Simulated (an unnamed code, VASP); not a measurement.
# One calculation of BeAu3, two programs

INCAR

```
PREC     = Accurate       # precision mode
ENCUT    = 600            # plane-wave cutoff, eV
EDIFF    = 1E-6           # SCF threshold, eV
ISMEAR   = 0              # smearing method
SIGMA    = 0.1            # smearing width, eV
LREAL    = F              # projectors in reciprocal space
LASPH    = T              # aspherical terms in the spheres
NELM     = 80             # most SCF steps
ALGO     = Fast           # electronic algorithm
ISIF     = 3              # what is computed and relaxed
LWAVE    = F              # write WAVECAR
LCHARG   = F              # write CHGCAR
GGA      = PE             # functional
IBRION   = 2              # ionic algorithm
NSW      = 100            # ionic steps
EDIFFG   = -0.01          # ionic threshold
```

Contents of KPOINTS:

```
regular mesh
0
Gamma
  12 12 12
```

The input POSCAR:

```
BeAu3
1.0
    4.0117060000      0.0000000000      0.0000000000
    0.0000000000      4.0117060000      0.0000000000
    0.0000000000      0.0000000000      4.0117060000
Be Au
1 3
Direct
    0.0000000000      0.0000000000      0.0000000000
    0.0000000000      0.5000000000      0.5000000000
    0.5000000000      0.0000000000      0.5000000000
    0.5000000000      0.5000000000      0.0000000000
```

Input for the unnamed code:

```yaml
crystal:
  lattice:
    - [4.011706, 0.0, 0.0]
    - [0.0, 4.011706, 0.0]
    - [0.0, 0.0, 4.011706]
  atoms:
    - { symbol: Be, position: [0.0, 0.0, 0.0] }
    - { symbol: Au, position: [0.0, 0.5, 0.5] }
    - { symbol: Au, position: [0.5, 0.0, 0.5] }
    - { symbol: Au, position: [0.5, 0.5, 0.0] }
basis:
  ecutwfc: 420
kpoints:
  mp_grid: { grid: [12, 12, 12] }
hamiltonian:
  xc: pbe
scf:
  occupations: { method: gaussian, width: 0.1 }
output:
  forces: true
  stress: true
  eigenvalues: true
relax:
  adjacent_minimum: "off"
  f_tol: 0.01
  max_steps: 80
  cell: { stress_tol: 0.05 }
```

Alike in both runs: task relaxation of cell and atoms; functional PBE; k mesh 12 × 12 × 12; occupations gaussian, width 0.1 eV; no spin polarisation.

|  | VASP | unnamed code |
| --- | --- | --- |
| version | VASP 6.6.1 | unnamed code |
| potentials or method | VASP PAW PBE potentials, release 64 (Be, Au) | scalar-relativistic, plane waves, PAW |
| plane-wave cutoff (eV) | 600 | 420 |
| valence electrons in the cell | 35 | 59 |

VASP gave:

- gap on the k mesh at the Fermi level, each at its own relaxed structure (eV): none
- relaxed volume (Å³/atom): 16.00
- relaxed length of the cell vector where the two differ most in proportion (Å): 4.000

**Question.** Estimate the unnamed code's values.

**Answer.** gap on the k mesh at the Fermi level, each at its own relaxed structure (eV): none; relaxed volume (Å³/atom): 16.02; relaxed length of the cell vector where the two differ most in proportion (Å): 4.002.

A gap of «none» marks a metal or a gap that the smearing closes. VASP's potentials hold 35 valence electrons a cell and the unnamed code's 59, so a difference there can come from the potentials and not from the codes.

Spin-orbit coupling is off throughout.

How long it took:

|  | unnamed code | VASP |
| --- | --- | --- |
| wall time | 19 s | not given |
| run on | 1 thread | 1 core |
| processor | Intel Xeon 6975P-C (Granite Rapids) | Intel Xeon Platinum 8488C (Sapphire Rapids) |
| launch command | `dft run input.yaml --threads 1 --pin off --max-ram 2560MiB --backend cpu --events-out ev --progress --plain --runs-dir out` | `mpirun -np 1 vasp_std > vasp.out` |

Each run was timed once on a host shared with other jobs, which can slow it. The unnamed code's time covers its whole relaxation, of 4 steps. The unnamed code was a development build.
